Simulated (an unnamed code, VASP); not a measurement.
# Two plane-wave programs on Cs2Au

File INCAR:

```
PREC = Accurate
ENCUT = 600
EDIFF = 1E-6
ISMEAR = 0
SIGMA = 0.1
LREAL = F
LASPH = T
NELM = 80
ALGO = Normal
ISIF = 3
LWAVE = F
LCHARG = F
GGA = PE
IBRION = 2
NSW = 90
EDIFFG = -0.04
```

File KPOINTS:

```
regular mesh
0
Gamma
  4 4 4
```

Contents of POSCAR:

```
Cs2Au
1.0
    0.0000000000      4.0300062500      4.0300062500
    4.0300062500      0.0000000000      4.0300062500
    4.0300062500      4.0300062500      0.0000000000
Cs Au
2 1
Direct
    0.0000000000      0.0000000000      0.0000000000
    0.2500000000      0.2500000000      0.2500000000
    0.7500000000      0.7500000000      0.7500000000
```

Input for the unnamed code:

```yaml
crystal:
  lattice:
    - [0.0, 4.03000625, 4.03000625]
    - [4.03000625, 0.0, 4.03000625]
    - [4.03000625, 4.03000625, 0.0]
  atoms:
    - { symbol: Cs, position: [0.0, 0.0, 0.0] }
    - { symbol: Cs, position: [0.25, 0.25, 0.25] }
    - { symbol: Au, position: [0.75, 0.75, 0.75] }
basis:
  ecutwfc: 420
kpoints:
  mp_grid: { grid: [4, 4, 4] }
hamiltonian:
  xc: pbe
scf:
  occupations: { method: gaussian, width: 0.1 }
  lower_state_search: "off"
output:
  forces: true
  stress: true
  eigenvalues: true
relax:
  adjacent_minimum: "off"
  f_tol: 0.04
  max_steps: 70
  cell: { stress_tol: 0.4 }
```

Alike in both runs: task relaxation of cell and atoms; functional PBE; k mesh 4 × 4 × 4; occupations gaussian, width 0.1 eV; no spin polarisation.

|  | VASP | unnamed code |
| --- | --- | --- |
| version | VASP 6.6.1 | unnamed code |
| potentials or method | VASP PAW PBE potentials, release 64 (Cs_sv, Au), cutoff 600 eV | scalar-relativistic, plane waves, PAW |
| valence electrons in the cell | 29 | 37 |

The unnamed code gave:

```
gap on the k mesh at the Fermi level, each at its own relaxed structure (eV) : none
relaxed volume (Å³/atom)                                                     : 51.56
relaxed cell length with the largest relative difference (Å)                 : 6.025
```

Problem. What did VASP give for the same quantities?

Solution. gap on the k mesh at the Fermi level, each at its own relaxed structure (eV): none; relaxed volume (Å³/atom): 53.82; relaxed cell length with the largest relative difference (Å): 6.112.

A gap of «none» marks a metal or a gap that the smearing closes. VASP's potentials hold 29 valence electrons a cell and the unnamed code's 37, so a difference there can come from the potentials and not from the codes.

Neither program's run includes spin-orbit coupling. Noted on VASP's run: the volume moved by over 15 %.

How long it took:

|  | unnamed code | VASP |
| --- | --- | --- |
| wall time | 14 s | not given |
| run on | 1 thread | 1 core |
| processor | Intel Xeon Platinum 8259CL (Skylake/Cascade Lake) | Intel Xeon Platinum 8488C (Sapphire Rapids) |
| launch command | `dft run input.yaml --threads 1 --pin off --max-ram 2048MiB --backend cpu --events-out ev --progress --plain --runs-dir out` | `mpirun -np 1 vasp_std > vasp.out` |

Each time is that of a single run on a host shared with other jobs, which can slow it. The unnamed code's time covers its whole relaxation, of 4 steps. The unnamed code was a development build. These times show the scale of the cost.
